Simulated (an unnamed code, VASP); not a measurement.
Two plane-wave programs on MoSe2

File INCAR:

```
SYSTEM = MoSe2
PREC = Accurate
ENCUT = 400
EDIFF = 1E-6
ISMEAR = 0
SIGMA = 0.02
LREAL = .FALSE.
LASPH = .TRUE.
NELM = 120
ALGO = Normal
ISIF = 2
LWAVE = .FALSE.
LCHARG = .TRUE.
LDIPOL = .TRUE.
IDIPOL = 3
DIPOL = 0.5 0.5 0.500
GGA = PE
IVDW = 12
LELF = .TRUE.
LVHAR = .TRUE.
LVACPOTAV = .TRUE.
NBANDS = 20
GGA_COMPAT = .FALSE.
NELMDL = -8
```

Contents of KPOINTS:

```
regular mesh
0
G
  9 9 1
  0 0 0
```

Contents of POSCAR:

```
MoSe2
1.0
    3.3700000000      0.0000000000      0.0000000000
   -1.6850000000      2.9185056108      0.0000000000
    0.0000000000      0.0000000000     32.6832869434
Se Mo
2 1
Direct
    0.3333333333      0.6666666667      0.4469645365
    0.3333333333      0.6666666667      0.5530126218
    0.0000000000      0.0000000000      0.4999876162
```

Input for the unnamed code:

```yaml
crystal:
  lattice:
    - [3.37, 0.0, 0.0]
    - [-1.685, 2.9185056108, 0.0]
    - [0.0, 0.0, 32.6832869434]
  atoms:
    - { symbol: Se, position: [0.3333333333, 0.6666666667, 0.4469645365] }
    - { symbol: Mo, position: [0.0, 0.0, 0.4999876162] }
    - { symbol: Se, position: [0.3333333333, 0.6666666667, 0.5530126218] }
  periodic: [true, true, false]
basis:
  ecutwfc: 420
kpoints:
  mp_grid: { grid: [9, 9, 1] }
hamiltonian:
  xc: pbe
  pseudopotentials: { kind: paw, paw: { folder: soft_1 } }
  dispersion: d3bj
scf:
  occupations: { method: gaussian, width: 0.02 }
output:
  forces: true
  stress: true
  eigenvalues: true
  write_density: true
  write_potential: true
  elf: true
  volumetric_format: npy
```

Alike in both runs: task single point; functional PBE; dispersion D3(BJ); k mesh 9 × 9 × 1; occupations gaussian, width 0.02 eV; no spin polarisation.

|  | VASP | unnamed code |
| --- | --- | --- |
| version | VASP 6.6.1 | unnamed code |
| potentials or method | VASP PAW PBE potentials, release 64 (Se, Mo_sv), cutoff 400 eV | scalar-relativistic, plane waves, PAW |
| valence electrons in the cell | 26 | 46 |

|  | VASP | unnamed code | unnamed code less VASP |
| --- | --- | --- | --- |
| gap on the k mesh at the Fermi level (eV) | 1.39 | 1.39 | -0.001 |
| least direct gap on the mesh (eV) | 1.39 | 1.39 | -0.001 |
| rms of the force components (eV/Å) | 0.582 | 0.596 | +0.0140 |

VASP's potentials hold 26 valence electrons a cell and the unnamed code's 46, so a difference there can come from the potentials and not from the codes. The unnamed code's warnings: structure snapped to symmetry, xc potential rough in thin density.

Run times:

- unnamed code: 16 s of wall time on 2 threads of an Arm Neoverse N1, started by `dft run input.yaml --threads 2 --pin off --max-ram 6144MiB --backend cpu --events-out ev --progress --plain --runs-dir out`.

Each time is that of a single run on a host shared with other jobs, which can slow it. A run may also have computed things that aren't shown. The unnamed code was a development build. These times show the scale of the cost.
